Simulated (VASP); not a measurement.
Crystal: ScAl5.

```
Sc Al
1.0
     2.96694    0.00000    0.00000
    -1.48347    2.56945    0.00000
     0.00000    0.00000   14.09152
Sc Al
1 5
Cartesian
  1.4835 0.8565 7.0458
  0.0000 1.7130 9.4831
  0.0000 1.7130 0.0000
  0.0000 1.7130 4.6084
  1.4835 0.8565 11.7422
  1.4835 0.8565 2.3493
```

| Quantity | Value |
| --- | --- |
| Program | VASP 6.6.1 |
| Task | relaxation of cell and atoms |
| Functional | PBE |
| Potentials or basis | VASP PAW PBE potentials, release 64 (Sc_sv, Al) |
| Cutoff | 600 eV |
| k mesh | 12 × 12 × 4 |
| Occupations | gaussian, width 0.1 eV |
| Spin | no spin polarisation |

At the start: pressure -0.0 GPa; volume 17.90 Å³/atom.

Task: How do energy, volume and symmetry change on relaxing?

Result: Over 11 steps the energy falls by 4.3 meV/atom and the volume is 18.04 Å³/atom (+0.8 %); space group P-6m2 (No. 187, to 0.1 Å) before and after.

Step by step:
```csv
step,energy change (eV),largest force (eV/Å),pressure (GPa),volume (Å³)
1,0.0000,0.0511,-0.01,107.43
2,-0.0109,0.0492,0.12,107.40
3,-0.0174,0.0646,0.29,107.37
4,-0.0181,0.1171,0.74,107.25
5,-0.0199,0.0928,0.50,107.32
6,-0.0225,0.0670,-0.29,108.58
7,-0.0225,0.0697,-0.20,108.44
8,-0.0240,0.0473,-0.14,108.37
9,-0.0255,0.0360,0.00,108.22
10,-0.0255,0.0348,0.01,108.21
11,-0.0257,0.0022,-0.02,108.23
```

Final structure:
```
Sc Al
1.0
     3.02650    0.00000    0.00000
    -1.51325    2.62103    0.00000
     0.00000    0.00000   13.64425
Sc Al
1 5
Direct
  0.66667 0.33333 0.50000
  0.33333 0.66667 0.67527
  0.33333 0.66667 0.00000
  0.33333 0.66667 0.32473
  0.66667 0.33333 0.83585
  0.66667 0.33333 0.16415
```

Caveat: the highest band is partly filled, so the run has too few bands.

The PBE cell relaxation behind this (6 atoms in its input) took 18 min of wall time on one MPI rank of AMD EPYC 9R45 (Zen 5). Launch command: `mpirun -np 1 vasp_std > vasp.out`. The host was shared, so the time is rough.
